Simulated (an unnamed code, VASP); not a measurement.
# ZnO: VASP beside the unnamed code

File INCAR:

```
SYSTEM = ZnO
PREC = Accurate
ENCUT = 600
EDIFF = 1E-6
ISMEAR = 0
SIGMA = 0.1
LREAL = .False.
LASPH = .True.
NELM = 60
ALGO = Normal
ISIF = 3
LWAVE = .False.
LCHARG = .False.
GGA = PE
IBRION = 2
NSW = 100
EDIFFG = -0.01
```

Contents of KPOINTS:

```
regular mesh
0
Gamma
  10 10 10
  0 0 0
```

POSCAR

```
ZnO
1.0
    4.1004532663      0.0000000000      0.0000000000
    0.0000000000      4.1004532663      0.0000000000
    0.0000000000      0.0000000000      4.1004532663
Zn O
3 3
Direct
    0.5000000000      0.0000000000      0.0000000000
    0.0000000000      0.5000000000      0.0000000000
    0.0000000000      0.0000000000      0.5000000000
    0.0000000000      0.5000000000      0.5000000000
    0.5000000000      0.0000000000      0.5000000000
    0.5000000000      0.5000000000      0.0000000000
```

Input for the unnamed code:

```yaml
crystal:
  lattice:
    - [4.1004532632, 0.0, 0.0]
    - [0.0, 4.1004532632, 0.0]
    - [0.0, 0.0, 4.1004532632]
  atoms:
    - { symbol: Zn, position: [0.5, 0.0, 0.0] }
    - { symbol: Zn, position: [0.0, 0.5, 0.0] }
    - { symbol: Zn, position: [0.0, 0.0, 0.5] }
    - { symbol: O, position: [0.0, 0.5, 0.5] }
    - { symbol: O, position: [0.5, 0.0, 0.5] }
    - { symbol: O, position: [0.5, 0.5, 0.0] }
basis:
  ecutwfc: 420
kpoints:
  mp_grid: { grid: [10, 10, 10] }
hamiltonian:
  xc: pbe
scf:
  occupations: { method: gaussian, width: 0.1 }
output:
  forces: true
  stress: true
  eigenvalues: true
relax:
  adjacent_minimum: "off"
  f_tol: 0.01
  max_steps: 80
  cell: { stress_tol: 0.05 }
```

Alike in both runs: task relaxation of cell and atoms; functional PBE; k mesh 10 × 10 × 10; occupations gaussian, width 0.1 eV; no spin polarisation.

|  | VASP | unnamed code |
| --- | --- | --- |
| version | VASP 6.6.1 | unnamed code |
| potentials or method | VASP PAW PBE potentials, release 64 (Zn, O) | scalar-relativistic, plane waves, PAW |
| plane-wave cutoff (eV) | 600 | 420 |
| valence electrons in the cell | 54 | 54 |

|  | VASP | unnamed code | unnamed code less VASP |
| --- | --- | --- | --- |
| gap on the k mesh at the Fermi level, each at its own relaxed structure (eV) | none | none | - |
| relaxed volume (Å³/atom) | 11.61 | 11.54 | -0.064 |
| relaxed length of the cell vector where the two differ most in proportion (Å) | 4.114 | 4.107 | -0.0076 |

A gap of «none» marks a metal or a gap that the smearing closes.

Run times:

|  | VASP | unnamed code |
| --- | --- | --- |
| wall time | not given | 32 s |
| run on | 1 core | 1 thread |
| processor | AMD EPYC 7R13 | Arm Neoverse V1 |
| launch command | `mpirun -np 1 vasp_std > vasp.out` | `dft run input.yaml --threads 1 --pin off --max-ram 2560MiB --backend cpu --events-out ev --progress --plain --runs-dir out` |

Each run was timed once on a shared host, so it is rough. The unnamed code's time covers its whole relaxation, of 4 steps. The unnamed code was a development build. These times show the scale of the cost.
